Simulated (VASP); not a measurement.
**Hf2S: vibrations by perturbation theory with LDA**

Hf2S:

```
CELL_PARAMETERS angstrom
3.33886 0.00000 0.00000
-1.66943 2.89153 0.00000
0.00000 0.00000 11.65458
ATOMIC_POSITIONS crystal
Hf 0.66667 0.33333 0.89871
Hf 0.33333 0.66667 0.39871
Hf 0.66667 0.33333 0.60129
Hf 0.33333 0.66667 0.10129
S 0.00000 0.00000 0.75000
S 0.00000 0.00000 0.25000
```

```json
{"Program": "VASP 6.6.1", "Task": "vibrations by perturbation theory", "Functional": "LDA", "Potentials or basis": "VASP PAW LDA potentials, release 64 (Hf_pv, S)", "Cutoff": "500 eV", "k mesh": "12 × 12 × 4", "Occupations": "fermi-dirac, width 0.15 eV", "Spin": "no spin polarisation", "Dipole correction": "no", "Further INCAR settings": "ALGO = Normal; EDIFF = 1e-08; NBANDS = 35; IBRION = 8; NSW = 1"}
```

```json
{"Highest phonon frequency at Γ, LO-TO splitting left out": "321 cm⁻¹"}
```

Phonon frequencies in cm⁻¹ (negative: imaginary):
```tsv
q point	frequencies
(0.000, 0.000, 0.000)	0 0 0 72 72 82 82 108 108 116 132 148 264 264 271 271 321 321
```

It took 11 min on 4 MPI ranks on Intel(R) Xeon(R) 6975P-C (Granite Rapids), with other jobs on the host, peak memory 1.8 GiB a rank.

Caveat: the cell stands under pressure or tension, which shifts response properties.
